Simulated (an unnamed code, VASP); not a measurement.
**Sc2SnSe5: VASP beside the unnamed code**

The input INCAR:

```
  PREC = Accurate
  ENCUT = 520
  EDIFF = 1E-6
  ISMEAR = 0
  SIGMA = 0.02
  LREAL = F
  LASPH = T
  NELM = 80
  ALGO = Normal
  ISIF = 2
  LWAVE = F
  LCHARG = F
  GGA = PE
  NBANDS = 43
```

File KPOINTS:

```
regular mesh
0
Gamma
  12 12 2
```

Contents of POSCAR:

```
Sc2SnSe5
1.0
    3.8767641881      0.0000000000      0.0000000000
   -1.9383820940      3.3573762714      0.0000000000
    0.0000000000      0.0000000000     17.4560907905
Sc Sn Se
2 1 5
Direct
    0.6666666667      0.3333333333      0.3976618048
    0.3333333333      0.6666666667      0.6023381952
    0.0000000000      0.0000000000      0.0000000000
    0.6666666667      0.3333333333      0.0912584121
    0.3333333333      0.6666666667      0.9087415879
    0.3333333333      0.6666666667      0.3204107485
    0.6666666667      0.3333333333      0.6795892515
    0.0000000000      0.0000000000      0.5000000000
```

Input for the unnamed code:

```yaml
crystal:
  lattice:
    - [3.8767641881, 0.0, 0.0]
    - [-1.938382094, 3.3573762714, 0.0]
    - [0.0, 0.0, 17.4560907905]
  atoms:
    - { symbol: Sc, position: [0.6666666667, 0.3333333333, 0.3976618048] }
    - { symbol: Sc, position: [0.3333333333, 0.6666666667, 0.6023381952] }
    - { symbol: Sn, position: [0.0, 0.0, 0.0] }
    - { symbol: Se, position: [0.6666666667, 0.3333333333, 0.0912584121] }
    - { symbol: Se, position: [0.3333333333, 0.6666666667, 0.9087415879] }
    - { symbol: Se, position: [0.3333333333, 0.6666666667, 0.3204107485] }
    - { symbol: Se, position: [0.6666666667, 0.3333333333, 0.6795892515] }
    - { symbol: Se, position: [0.0, 0.0, 0.5] }
basis:
  ecutwfc: 420
kpoints:
  mp_grid: { grid: [12, 12, 2] }
  band_path:
    path:
      - [[0.0, 0.0, 0.0], [0.5, 0.0, 0.0], [0.33333333, 0.33333333, 0.0], [0.0, 0.0, 0.0], [0.0, 0.0, 0.5], [0.5, 0.0, 0.5], [0.33333333, 0.33333333, 0.5], [0.0, 0.0, 0.5]]
      - [[0.5, 0.0, 0.5], [0.5, 0.0, 0.0]]
      - [[0.33333333, 0.33333333, 0.5], [0.33333333, 0.33333333, 0.0]]
    npoints: 14
hamiltonian:
  xc: pbe
scf:
  occupations: { method: gaussian, width: 0.02 }
  n_extra_bands: 20
output:
  forces: true
  stress: true
  eigenvalues: true
  populations: true
  dos: { projected: true, de: 0.02, nscf_kmesh: { grid: [18, 18, 3] } }
  bader: true
  write_density: true
  write_potential: true
  elf: true
  volumetric_format: npy
```

Alike in both runs: task single point; functional PBE; k mesh 12 × 12 × 2; occupations gaussian, width 0.02 eV; no spin polarisation.

|  | VASP | unnamed code |
| --- | --- | --- |
| version | VASP 6.6.1 | unnamed code |
| potentials or method | VASP PAW PBE potentials, release 64 (Sc_sv, Sn_d, Se) | scalar-relativistic, plane waves, PAW |
| plane-wave cutoff (eV) | 520 | 420 |
| valence electrons in the cell | 66 | 116 |

```csv
,VASP,unnamed code,unnamed code less VASP
gap on the k mesh at the Fermi level (eV),0.79,0.79,+0.003
least direct gap on the mesh (eV),1.09,1.09,+0.003
pressure (GPa),0.1,0.0,-0.12
rms of the force components (eV/Å),0.010,0.002,-0.0085
```

Atom by atom the forces differ by 0.012 eV/Å (rms over components). The functional is the same, so the differences come from potentials, cutoffs and numerics. VASP's potentials hold 66 valence electrons a cell and the unnamed code's 116, so a difference there can come from the potentials and not from the codes.

How long it took:

- unnamed code: 140 s of wall time on 1 thread of an Intel Xeon 6975P-C (Granite Rapids), started by `dft run input.yaml --threads 1 --pin off --max-ram 2560MiB --backend cpu --events-out ev --progress --plain --runs-dir out`.

Each run was timed once on a host shared with other jobs, which can slow it. A time includes anything else that the run computed. The unnamed code was a development build. These times show the scale of the cost.
